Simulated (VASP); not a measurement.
Write the native input for VASP 6.6.1 that does the following.

```yaml
Task: single point
Functional: PBE
Dispersion: D3(BJ)
Potentials_or_basis: VASP PAW PBE potentials, release 64 (Ga_d, P, H)
Cutoff: 400 eV
k_mesh: 9 × 9 × 1
Occupations: gaussian, width 0.02 eV
Spin: no spin polarisation
Dipole_correction: yes
Further_INCAR_settings: ALGO = Normal; EDIFF = 1e-06; NBANDS = 18; NELMDL = -8
```

The structure of GaPH2 lies in POSCAR:

```
GaPH2
1.0
    3.7230000000      0.0000000000      0.0000000000
   -1.8615000000      3.2242125783      0.0000000000
    0.0000000000      0.0000000000     32.0000000000
Ga P H
1 1 2
Direct
    0.3333333333      0.6666666667      0.5115566911
    0.6666666667      0.3333333333      0.4890065223
    0.3333333333      0.6666666667      0.5564139866
    0.6666666667      0.3333333333      0.4480389866
```

One way to write it, as run:

INCAR

```
PREC = Accurate
ENCUT = 400
EDIFF = 1E-6
ISMEAR = 0
SIGMA = 0.02
LREAL = False
LASPH = True
NELM = 120
ALGO = Normal
ISIF = 2
LWAVE = False
LCHARG = True
LDIPOL = True
IDIPOL = 3
DIPOL = 0.5 0.5 0.501
GGA = PE
IVDW = 12
LELF = True
LVHAR = True
LVACPOTAV = True
NBANDS = 18
GGA_COMPAT = False
NELMDL = -8
```

KPOINTS

```
regular mesh
0
Gamma
  9 9 1
```

Potentials or basis: VASP PAW PBE potentials, release 64 (Ga_d, P, H).

The run is started by

```sh
$ cat potpaw_PBE.64/Ga_d/POTCAR potpaw_PBE.64/P/POTCAR potpaw_PBE.64/H/POTCAR > POTCAR
$ mpirun -np 1 vasp_std > vasp.out
```

It gave:

```
Largest force              : 2.927 eV/Å
Band gap on the k mesh     : 2.81 eV
Dispersion energy per atom : -0.100 eV
```

It took 70 s on 1 thread of Intel(R) Xeon(R) 6975P-C (Granite Rapids) (shared host), peak memory 0.37 GiB.
